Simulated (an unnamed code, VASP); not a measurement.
**Two plane-wave programs on B2Br**

INCAR

```
  ALGO = Normal
  EDIFF = 1E-6
  ENCUT = 500
  GGA = PE
  GGA_COMPAT = False
  ISIF = 2
  ISMEAR = 0
  LASPH = True
  LCHARG = False
  LREAL = False
  LWAVE = False
  NBANDS = 14
  NELM = 120
  PREC = Accurate
  SIGMA = 0.02
```

Contents of KPOINTS:

```
k-points
0
Gamma
  6 6 5
```

Contents of POSCAR:

```
B2Br
1.0
    3.5301210000      0.0000000000      0.0000000000
   -1.7650600000      3.0571740000      0.0000000000
    0.0000000000      0.0000000000      3.8044920000
B Br
2 1
Direct
    0.3333000000      0.6667000000      0.5000000000
    0.6666000000      0.3333000000      0.5000000000
    0.0000000000      0.0000000000      0.0000000000
```

Input for the unnamed code:

```yaml
crystal:
  lattice:
    - [3.530121, 0.0, 0.0]
    - [-1.76506, 3.057174, 0.0]
    - [0.0, 0.0, 3.804492]
  atoms:
    - { symbol: B, position: [0.3333, 0.6667, 0.5] }
    - { symbol: B, position: [0.6666, 0.3333, 0.5] }
    - { symbol: Br, position: [0.0, 0.0, 0.0] }
  symmetry: { tolerance: 0.0003 }
kpoints:
  mp_grid: { grid: [6, 6, 5], shift: [0, 0, 0] }
magnetization:
  spin_polarized: false
scf:
  occupations: { method: gaussian, width: 0.02 }
hamiltonian:
  pseudopotentials: { kind: paw }
  xc: pbe
basis:
  ecutwfc: 420
output:
  forces: true
  stress: true
  eigenvalues: true
```

Alike in both runs: task single point; functional PBE; k mesh 6 × 6 × 5; occupations gaussian, width 0.02 eV; no spin polarisation.

|  | VASP | unnamed code |
| --- | --- | --- |
| version | VASP 6.6.1 | unnamed code |
| potentials or method | VASP PAW PBE potentials, release 64 (B, Br) | PAW plane waves |
| plane-wave cutoff (eV) | 500 | 420 |
| valence electrons in the cell | 13 | 13 |

```tsv
	VASP	unnamed code	unnamed code less VASP
gap on the k mesh at the Fermi level (eV)	none	none	-
pressure (GPa)	-7.4	-7.4	-0.02
traceless stress, the component that is largest in VASP (GPa)	23.08	23.07	-0.008
```

A gap of «none» marks a metal or a gap that the smearing closes. The unnamed code's warnings: structure snapped to symmetry.

Cost of the runs:

|  | unnamed code | VASP |
| --- | --- | --- |
| wall time | 0.88 s | not given |
| run on | 1 thread | 1 core |
| processor | Arm Neoverse V1 | Intel Xeon 6975P-C (Granite Rapids) |
| launch command | `dft run input.yaml --threads 1 --pin off --max-ram 2560MiB --backend cpu --events-out ev --progress --plain --runs-dir out` | `mpirun -np 1 vasp_std > vasp.out` |

Each time is that of a single run on a shared host, so it is rough. A run may also have computed things that aren't shown. The unnamed code was a development build.
